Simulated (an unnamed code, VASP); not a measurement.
LiF: VASP beside the unnamed code

The input POSCAR:

```
LiF
1.0
    0.0000000000      1.9948691812      1.9948691812
    1.9948691812      0.0000000000      1.9948691812
    1.9948691812      1.9948691812      0.0000000000
Li F
1 1
Direct
    0.0000000000      0.0000000000      0.0000000000
    0.5000000000      0.5000000000      0.5000000000
```

File INCAR.step1:

```
SYSTEM = LiF
PREC = Accurate
ENCUT = 650
EDIFF = 1E-5
ISMEAR = 0
SIGMA = 0.01
LREAL = .FALSE.
LASPH = .TRUE.
NELM = 120
ALGO = Normal
ISIF = 2
LWAVE = .TRUE.
GGA = PE
NBANDS = 12
GGA_COMPAT = .FALSE.
```

File INCAR.step2:

```
SYSTEM = LiF
PREC = Accurate
ENCUT = 650
EDIFF = 1E-6
ISMEAR = 0
SIGMA = 0.01
LREAL = .FALSE.
LASPH = .TRUE.
NELM = 120
ALGO = Normal
ISIF = 2
LWAVE = .FALSE.
LCHARG = .TRUE.
GGA = PE
LHFCALC = .TRUE.
HFSCREEN = 0.2079
PRECFOCK = Normal
LELF = .TRUE.
LVHAR = .TRUE.
ISTART = 1
NBANDS = 12
GGA_COMPAT = .FALSE.
```

The input KPOINTS:

```
Automatic mesh
0
G
  8 8 8
  0 0 0
```

Input for the unnamed code:

```yaml
crystal:
  lattice:
    - [0.0, 1.9948691812, 1.9948691812]
    - [1.9948691812, 0.0, 1.9948691812]
    - [1.9948691812, 1.9948691812, 0.0]
  atoms:
    - { symbol: Li, position: [0.0, 0.0, 0.0] }
    - { symbol: F, position: [0.5, 0.5, 0.5] }
kpoints:
  mp_grid: { grid: [8, 8, 8] }
  band_path:
    path:
      - [0.0, 0.0, 0.0]
      - [0.5, 0.0, 0.5]
      - [0.625, 0.25, 0.625]
      - [0.375, 0.375, 0.75]
      - [0.5, 0.5, 0.5]
      - [0.5, 0.25, 0.75]
      - [0.0375, 0.0375, 0.075]
    npoints: 1
hamiltonian:
  xc: hse06
scf:
  occupations: { method: fixed }
  n_extra_bands: 4
output:
  forces: true
  stress: true
  eigenvalues: true
```

Alike in both runs: task single point; functional HSE06; k mesh 8 × 8 × 8; no spin polarisation.

|  | VASP | unnamed code |
| --- | --- | --- |
| version | VASP 6.6.1 | unnamed code |
| potentials or method | VASP PAW PBE potentials, release 64 (Li_sv, F) | plane waves, PAW |
| plane-wave cutoff (eV) | 650 | 420 |
| occupations | gaussian, width 0.01 eV | fixed |
| valence electrons in the cell | 10 | 10 |

The unnamed code gave:

| Quantity | Value |
| --- | --- |
| gap on the k mesh at the Fermi level (eV) | 11.67 |
| pressure (GPa) | 1.2 |

Estimate VASP's values.

gap on the k mesh at the Fermi level (eV): 11.66; pressure (GPa): 0.4.

The unnamed code's warnings: stress exchange threshold loose, stress scf threshold loose.

Run times:

|  | VASP | unnamed code |
| --- | --- | --- |
| wall time | not given | 42 s |
| run on | 1 core | 1 thread |
| processor | Intel Xeon Platinum 8488C (Sapphire Rapids) | Arm Neoverse V1 |
| launch command | `mpirun -np 1 vasp_std > vasp.out` | `dft run input.yaml --threads 1 --pin off --max-ram 2304MiB --backend cpu --events-out ev --progress --plain --runs-dir out` |

Each time is that of a single run on a shared host, so it is rough. A run may also have computed things that aren't shown. The unnamed code was a development build.
